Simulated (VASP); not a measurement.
Write the native input for VASP 6.6.1 that does the following.

* Task: single point
* Functional: PBE
* Dispersion: D3(BJ)
* Potentials or basis: VASP PAW PBE potentials, release 64 (C, H)
* Cutoff: 520 eV
* k mesh: 1 × 1 × 1
* Occupations: fermi-dirac, width 0.02 eV
* Spin: no spin polarisation
* Dipole correction: no
* Further INCAR settings: LREAL = Auto; ALGO = Normal; EDIFF = 1e-06; NBANDS = 58

The structure of H4C lies in POSCAR:

```
H4C
1.0
    7.6834750000      0.0000000000      0.0000000000
    0.0000000000      7.6834750000      0.0000000000
    0.0000000000      0.0000000000      7.6834750000
C H
8 32
Direct
    0.4284649849      0.1462359154      0.7317262046
    1.0003025975      0.2872788680      0.5105762692
    0.4567855040      0.6476756936      0.0061300388
    0.0902326096      0.7670747936      0.4688243275
    0.3627525306      0.1583528286      0.2167248543
    0.9102912419      0.9892919545      0.8806431986
    0.5375432340      0.5077780562      0.5011794793
    0.9693400447      0.5442719603      1.0064586662
    0.4006520487      0.0919245524      0.8536762337
    0.4538441265      0.2756435077      0.7478387058
    0.3281718233      0.1022844481      0.6451247645
    0.5553867228      0.1195943242      0.6853539577
    0.9927278998      0.2316139507      0.3743748760
    0.9003868692      0.3713033491      0.5511048061
    1.1231376428      0.3460673719      0.4963639499
    0.9748583811      0.1954454202      0.6214766105
    0.3894071367      0.7252838071     -0.0955557219
    0.4386947312      0.7396002460      0.1310735052
    0.5845662282      0.6155548108     -0.0126244961
    0.3872466560      0.5225760479      0.0171536967
    0.1528475072      0.8434204575      0.3545791455
   -0.0340470946      0.7083253346      0.4153849658
    0.0825798223      0.8724437836      0.5766140971
    0.1866082729      0.6576711709      0.4962077706
    0.4426382594      0.2424814293      0.1243187490
    0.2266812868      0.1713677730      0.1803741146
    0.3929862465      0.1899531137      0.3545401007
    0.3909559151      0.0174660554      0.2274361536
    0.9469933852      1.1297882794      0.8203319462
    0.9890446705      0.9467981610      0.9933526171
    0.9183084477      0.8876192088      0.7909962615
    0.7813391727      1.0124195107      0.9176186556
    0.6008218937      0.3911120945      0.5510267164
    0.5520809269      0.6534803588      0.5159123964
    0.3943398007      0.4677050423      0.5353046636
    0.5277429809      0.4615750035      0.3629998145
    1.0505402829      0.5290444753      0.9010636463
    1.0322022262      0.6446952713      1.0937238684
    0.9701079264      0.4443562320      1.0977975460
    0.8439410553      0.5931170466      0.9846195894
```

The input as run:

INCAR

```
SYSTEM = H4C
  PREC = Accurate
  ENCUT = 520
  EDIFF = 1E-6
  ISMEAR = -1
  SIGMA = 0.02
  LREAL = Auto
  LASPH = .True.
  NELM = 120
  ALGO = Normal
  ISIF = 2
  LWAVE = .False.
  LCHARG = .True.
  GGA = PE
  IVDW = 12
  LELF = .True.
  LVHAR = .True.
  NBANDS = 58
  GGA_COMPAT = .False.
```

KPOINTS

```
regular mesh
0
Gamma
  1 1 1
  0 0 0
```

Potentials or basis: VASP PAW PBE potentials, release 64 (C, H).

Run with:

```bash
$ cat potpaw_PBE.64/C/POTCAR potpaw_PBE.64/H/POTCAR > POTCAR
$ mpirun -np 1 vasp_gam > vasp.out
```

It gave:

```yaml
Pressure: 0.5 GPa
Largest_force: 4.619 eV/Å
Band_gap_on_the_k_mesh: 6.52 eV
Dispersion_energy_per_atom: -0.029 eV
```

Caveat: the k points lie up to 0.82 Å⁻¹ apart.

It took 4.1 min on 1 thread of Intel Xeon 8259CL, on a shared host, peak memory 0.45 GiB.
